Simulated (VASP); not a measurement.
# Ga3SbAs2 (P3m1) in VASP: single point with PBE

Aim: the single point of Ga3SbAs2 with PBE.

Program: VASP 6.6.1. These are calculated values, not measurements. Logs are shortened: lines on timing, memory, paths and dates and some standing lists are left out, and cuts for length are marked.

## Step 1: The cell of the first run

The structure is trigonal, space group P3m1 (No. 156). Conventional cell: a = 4.181 Å, b = 4.181 Å, c = 10.238 Å, α = 90.00°, β = 90.00°, γ = 120.00°. Within 3.3 Å of Ga (site symmetry 3m) lie 1 As at 2.48 Å and 3 Sb at 2.62 Å. Within 3.3 Å of Ga (site symmetry 3m) lie 4 As at 2.50 to 2.54 Å. Ga (site symmetry 3m) has 3 As at 2.54 Å and 1 Sb at 2.69 Å within 3.3 Å. Within 3.5 Å of Sb (site symmetry 3m) lie 4 Ga at 2.62 to 2.69 Å. As (site symmetry 3m) has 4 Ga at 2.48 to 2.54 Å within 3.3 Å. Within 3.3 Å of As (site symmetry 3m) lie 4 Ga at 2.50 to 2.54 Å.

## Step 2: Single point, PBE

File INCAR:

```
SYSTEM = Ga3SbAs2
PREC = Accurate
ENCUT = 500
EDIFF = 1E-6
ISMEAR = 0
SIGMA = 0.1
LREAL = .FALSE.
LASPH = .TRUE.
NELM = 120
ALGO = Normal
ISIF = 2
LWAVE = .FALSE.
LCHARG = .FALSE.
GGA = PE
NBANDS = 36
GGA_COMPAT = .FALSE.
```

File KPOINTS:

```
regular mesh
0
G
  6 6 2
  0 0 0
```

File POSCAR:

```
Ga3SbAs2
1.0
    4.1810734675      0.0000000030      0.0000000000
   -2.0905367364      3.6209158365      0.0000000000
    0.0000000000      0.0000000000     10.2378181140
Ga Sb As
3 1 2
Direct
    0.0000000000      0.0000000000      0.0143939289
    0.6666666667      0.3333333333      0.3329950653
    0.3333333333      0.6666666667      0.6534320177
    0.3333333333      0.6666666667      0.9160427673
    0.0000000000      0.0000000000      0.2564054780
    0.6666666667      0.3333333333      0.5767307428
```

Potentials or basis: VASP PAW PBE potentials, release 64 (Ga_d, Sb, As).

Run with:

```
$ cat potpaw_PBE.64/Ga_d/POTCAR potpaw_PBE.64/Sb/POTCAR potpaw_PBE.64/As/POTCAR > POTCAR
$ mpirun -np 1 vasp_std > vasp.out
```

OUTCAR:

```text
SYSTEM = Ga3SbAs2
   PREC = Accurate
   ENCUT = 500
   EDIFF = 1E-6
   ISMEAR = 0
   LREAL = .FALSE.
   LASPH = .TRUE.
   NELM = 120
   ISIF = 2
   GGA = PE

 ion  position               nearest neighbor table
   1  0.000  0.000  0.014-   5 2.48   4 2.62   4 2.62   4 2.62
   2  0.667  0.333  0.333-   6 2.50   5 2.54   5 2.54   5 2.54
   3  0.333  0.667  0.653-   6 2.54   6 2.54   6 2.54   4 2.69
   4  0.333  0.667  0.916-   1 2.62   1 2.62   1 2.62   3 2.69
   5  0.000  0.000  0.256-   1 2.48   2 2.54   2 2.54   2 2.54
   6  0.667  0.333  0.577-   2 2.50   3 2.54   3 2.54   3 2.54

  LATTYP: Found a hexagonal cell.
 ALAT       =     4.1810734675
 C/A-ratio  =     2.4486099547

  Lattice vectors:

 A1 = (   4.1810734675,   0.0000000030,   0.0000000000)
 A2 = (  -2.0905367364,   3.6209158365,   0.0000000000)
 A3 = (   0.0000000000,   0.0000000000,  10.2378181140)

Analysis of symmetry for initial positions (statically):
=====================================================================
 Subroutine PRICEL returns:
 Original cell was already a primitive cell.

 Routine SETGRP: Setting up the symmetry group for a
 hexagonal supercell.

 Subroutine GETGRP returns: Found  6 space group operations
 (whereof  6 operations were pure point group operations)
 out of a pool of 24 trial point group operations.

The static configuration has the point symmetry C_3v.

Analysis of symmetry for dynamics (positions and initial velocities):
=====================================================================
 Subroutine PRICEL returns:
 Original cell was already a primitive cell.

 Routine SETGRP: Setting up the symmetry group for a
 hexagonal supercell.

 Subroutine GETGRP returns: Found  6 space group operations
 (whereof  6 operations were pure point group operations)
 out of a pool of 24 trial point group operations.

The dynamic configuration has the point symmetry C_3v.

 Subroutine INISYM returns: Found  6 space group operations
 (whereof  6 operations are pure point group operations),
 and found     1 'primitive' translations

----------------------------------------------------------------------------------------

                                     Primitive cell

  volume of cell :     154.9936

  direct lattice vectors                    reciprocal lattice vectors
     4.181073468  0.000000003  0.000000000     0.239173028  0.138086612  0.000000000
    -2.090536736  3.620915837  0.000000000    -0.000000000  0.276173224  0.000000000
     0.000000000  0.000000000 10.237818114     0.000000000  0.000000000  0.097677063

  length of vectors
     4.181073468  4.181073468 10.237818114     0.276173224  0.276173224  0.097677063

  position of ions in fractional coordinates (direct lattice)
     0.000000000  0.000000000  0.014393929
     0.666666667  0.333333333  0.332995065
     0.333333333  0.666666667  0.653432018
     0.333333333  0.666666667  0.916042767
     0.000000000  0.000000000  0.256405478
     0.666666667  0.333333333  0.576730743

  ion indices of the primitive-cell ions
   primitive index   ion index
                 1           1
                 2           2
                 3           3
                 4           4
                 5           5
                 6           6

----------------------------------------------------------------------------------------

 KPOINTS: regular mesh

Automatic generation of k-mesh.
 Grid dimensions read from file:
 generate k-points for:    6    6    2

 Generating k-lattice:

  Cartesian coordinates                     Fractional coordinates (reciprocal lattice)
     0.039862171  0.023014435  0.000000000     0.166666667  0.000000000  0.000000000
    -0.000000000  0.046028871  0.000000000     0.000000000  0.166666667  0.000000000
     0.000000000  0.000000000  0.048838531     0.000000000  0.000000000  0.500000000

  Length of vectors
     0.046028871  0.046028871  0.048838531

  Shift w.r.t. Gamma in fractional coordinates (k-lattice)
     0.000000000  0.000000000  0.000000000

 Subroutine IBZKPT returns following result:
 ===========================================

 Found     14 irreducible k-points:

 Following reciprocal coordinates:
            Coordinates               Weight
  0.000000  0.000000  0.000000      1.000000
  0.166667  0.000000  0.000000      6.000000
  0.333333  0.000000  0.000000      6.000000
  0.500000  0.000000  0.000000      3.000000
  0.166667  0.166667  0.000000      6.000000
  0.333333  0.166667  0.000000     12.000000
  0.333333  0.333333  0.000000      2.000000
  0.000000  0.000000  0.500000      1.000000
  0.166667  0.000000  0.500000      6.000000
  0.333333  0.000000  0.500000      6.000000
  0.500000  0.000000  0.500000      3.000000
  0.166667  0.166667  0.500000      6.000000
  0.333333  0.166667  0.500000     12.000000
  0.333333  0.333333  0.500000      2.000000
   k-points           NKPTS =     14   k-points in BZ     NKDIM =     14   number of bands    NBANDS=     36
   number of dos      NEDOS =    301   number of ions     NIONS =      6
   total plane-waves  NPLWV =  72000
   dimension x,y,z NGX =    30 NGY =   30 NGZ =   80
   dimension x,y,z NGXF=    60 NGYF=   60 NGZF=  160
   ions per type =               3   1   2
   NGX,Y,Z   is equivalent  to a cutoff of  11.93, 11.93, 12.99 a.u.
   NGXF,Y,Z  is equivalent  to a cutoff of  23.86, 23.86, 25.98 a.u.
 SYSTEM =  Ga3SbAs2
   PREC   = accura    normal or accurate (medium, high low for compatibility)
   ISTART =      0    job   : 0-new  1-cont  2-samecut
   ICHARG =      2    charge: 1-file 2-atom 10-const
   ISPIN  =      1    spin polarized calculation?
   LNONCOLLINEAR =      F non collinear calculations
   LSORBIT =      F    spin-orbit coupling
   LASPH  =      T    aspherical Exc in radial PAW
   ENCUT  =  500.0 eV  36.75 Ry    6.06 a.u.   7.62  7.62 18.67*2*pi/ulx,y,z
   NELM   =    120;   NELMIN=  2; NELMDL= -5     # of ELM steps
   EDIFF  = 0.1E-05   stopping-criterion for ELM
   LREAL  =      F    real-space projection
   EDIFFG = 0.1E-04   stopping-criterion for IOM
   NSW    =      0    number of steps for IOM
   IBRION =     -1    ionic relax: 0-MD 1-quasi-New 2-CG
   NFREE  =      0    steps in history (QN), initial steepest desc. (CG)
   ISIF   =      2    stress and relaxation
   ISYM   =      2    0-nonsym 1-usesym 2-fastsym
   POTIM  = 0.5000    time-step for ionic-motion
   TEBEG  =    0.0;   TEEND  =   0.0 temperature during run
   PSTRESS=    0.0 pullay stress
   NELECT =      54.0000    total number of electrons
   NUPDOWN=      -1.0000    fix difference up-down
   EMIN   =  10.00;   EMAX   =-10.00  energy-range for DOS
   EFERMI =   0.00;   METHOD = LEGACY
   ISMEAR =     0;   SIGMA  =   0.10  broadening in eV -4-tet -1-fermi 0-gaus
   EFERMI_NEDOS =   21; number of points for ismear=-14 and -15
   IALGO  =     38    algorithm
   IMIX   =      4    mixing-type and parameters
     AMIX     =   0.40;   BMIX     =  1.00
     AMIX_MAG =   1.60;   BMIX_MAG =  1.00
  volume/ion in A,a.u.               =      25.83       174.32
  Fermi-wavevector in a.u.,A,eV,Ry     =   1.151953  2.176876 18.054882  1.326996
  Thomas-Fermi vector in A             =   2.288608
   LORBIT       =      0    0 simple, 1 ext, 2 COOP (PROOUT), +10 PAW based schemes
   GGA     = PE    functional components
   LHFCALC =     F    Hartree Fock is set to
   AEXX    =    0.0000 exact exchange contribution
   IVDW    =     0    specifies the selected vdW correction
   LEPSILON=     F    determine dielectric tensor
   LRPA    =     F    only Hartree local field effects (RPA)
 non-spin polarized calculation
 Gauss-broadening in eV      SIGMA  =   0.10
  energy-cutoff  :      500.00
  volume of cell :      154.99
 maximum number of plane-waves:      4015
   NGX = 15   NGY = 15   NGZ = 37

 number of electron      54.0000021 magnetization

 Free energy of the ion-electron system (eV)
  ---------------------------------------------------
  ext. energy  EPLUGINS =         0.00000000
  ---------------------------------------------------
  free energy    TOTEN  =       -23.71129400 eV

  energy without entropy =      -23.70861570  energy(sigma->0) =      -23.70995485

 E-fermi :   4.1232     XC(G=0):  -9.1857

 val. band max:        4.0052962197   @ k =   0.0000   0.0000   0.5000
 cond. band min:       4.1351751197   @ k =   0.0000   0.0000   0.0000
 fundamental gap:      0.1298789000
 Fermi energy:         4.1231820610

 k-point     1 :       0.0000    0.0000    0.0000
  band No.  band energies     occupation
      1     -11.1112      2.00000
      2     -11.0757      2.00000
      3     -11.0706      2.00000
      4     -11.0706      2.00000
      5     -11.0414      2.00000
      6     -11.0414      2.00000
[... 28 lines left out ...]
     35       8.0677      0.00000
     36       8.2379      0.00000

 k-point     2 :       0.1667    0.0000    0.0000
  band No.  band energies     occupation
      1     -11.1172      2.00000
      2     -11.0788      2.00000
      3     -11.0709      2.00000
      4     -11.0664      2.00000
      5     -11.0432      2.00000
      6     -11.0365      2.00000
[... 28 lines left out ...]
     35       8.5094      0.00000
     36       8.5284      0.00000

 k-point     3 :       0.3333    0.0000    0.0000
  band No.  band energies     occupation
      1     -11.1317      2.00000
      2     -11.0892      2.00000
      3     -11.0723      2.00000
      4     -11.0594      2.00000
      5     -11.0391      2.00000
      6     -11.0297      2.00000
[... 28 lines left out ...]
     35       9.2395      0.00000
     36       9.3305      0.00000
[... 352 lines left out ...]
 k-point    13 :       0.3333    0.1667    0.5000
  band No.  band energies     occupation
      1     -11.1363      2.00000
      2     -11.0953      2.00000
      3     -11.0714      2.00000
      4     -11.0576      2.00000
      5     -11.0370      2.00000
      6     -11.0286      2.00000
[... 28 lines left out ...]
     35       9.1776      0.00000
     36       9.4984      0.00000

 k-point    14 :       0.3333    0.3333    0.5000
  band No.  band energies     occupation
      1     -11.1372      2.00000
      2     -11.0970      2.00000
      3     -11.0707      2.00000
      4     -11.0574      2.00000
      5     -11.0353      2.00000
      6     -11.0262      2.00000
[... 28 lines left out ...]
     35       9.1580      0.00000
     36      10.3153      0.00000

------------------------ aborting loop because EDIFF is reached ----------------------------------------

  FORCE on cell =-STRESS in cart. coord.  units (eV):
  Direction    XX          YY          ZZ          XY          YZ          ZX
  --------------------------------------------------------------------------------------
  -------------------------------------------------------------------------------------
  Total        0.1185634      0.1185634      0.0713645     -0.0000000     -0.0000000     -0.0000000
  in kB        1.2255963      1.2255963      0.7376985     -0.0000000     -0.0000000     -0.0000000
  external PRESSURE =       1.0629637 kB  Pullay stress =       0.0000000 kB

 VOLUME and BASIS-vectors are now :
 -----------------------------------------------------------------------------
  energy-cutoff  :      500.00
  volume of cell :      154.99
      direct lattice vectors                 reciprocal lattice vectors
     4.181073468  0.000000003  0.000000000     0.239173028  0.138086612  0.000000000
    -2.090536736  3.620915837  0.000000000    -0.000000000  0.276173224  0.000000000
     0.000000000  0.000000000 10.237818114     0.000000000  0.000000000  0.097677063

 POSITION                                       TOTAL-FORCE (eV/Angst)
 -----------------------------------------------------------------------------------
      0.00000      0.00000      0.14736         0.000000      0.000000     -0.021473
      2.09054      1.20697      3.40914         0.000000     -0.000000     -0.001587
     -0.00000      2.41394      6.68972        -0.000000      0.000000      0.008758
     -0.00000      2.41394      9.37828        -0.000000     -0.000000     -0.003243
      0.00000      0.00000      2.62503         0.000000     -0.000000      0.015139
      2.09054      1.20697      5.90446        -0.000000     -0.000000      0.002406
 -----------------------------------------------------------------------------------
    total drift:                                0.000000     -0.000001     -0.000924

  FREE ENERGIE OF THE ION-ELECTRON SYSTEM (eV)
  ---------------------------------------------------
  free  energy   TOTEN  =       -23.7112939993 eV

  energy  without entropy=      -23.7086157012  energy(sigma->0) =      -23.70995485
```

Wall time 3.4 min (1 thread of Intel Xeon 8481C, shared host); peak memory 0.29 GiB.

What came out:

| Item | Value |
| --- | --- |
| Free energy | -23.7113 eV |
| Pressure | 0.1 GPa |
| Largest force | 0.021 eV/Å |
| Band gap on the k mesh | zero (filled and empty bands touch) |

Forces on the atoms (eV/Å):
```
Ga   0.000  0.000 -0.021
Ga   0.000  0.000 -0.002
Ga   0.000  0.000  0.009
Sb   0.000  0.000 -0.003
As   0.000  0.000  0.015
As   0.000  0.000  0.002
```

Levels at points of the mesh, in eV from the Fermi level:
| k point | band 25 | band 26 | band 27 | band 28 | band 29 | band 30 |
| --- | --- | --- | --- | --- | --- | --- |
| (0.00, 0.00, 0.00) | -0.66 | -0.36 | 0.01 | 0.01 | 0.10 | 1.36 |
| (0.50, 0.00, 0.00) | -2.63 | -2.02 | -1.49 | 1.06 | 1.12 | 1.50 |
| (0.00, 0.00, 0.50) | -0.97 | -0.12 | -0.12 | 0.07 | 0.46 | 1.75 |
| (0.50, 0.00, 0.50) | -2.34 | -1.38 | -1.24 | 0.31 | 1.19 | 1.62 |

Caveat: semilocal functionals underestimate gaps, and a narrow one can read as zero; spin-orbit coupling is left out, which moves the levels of the heavy elements.

The gap in the log of VASP goes by the Fermi energy; the results here count the filled bands.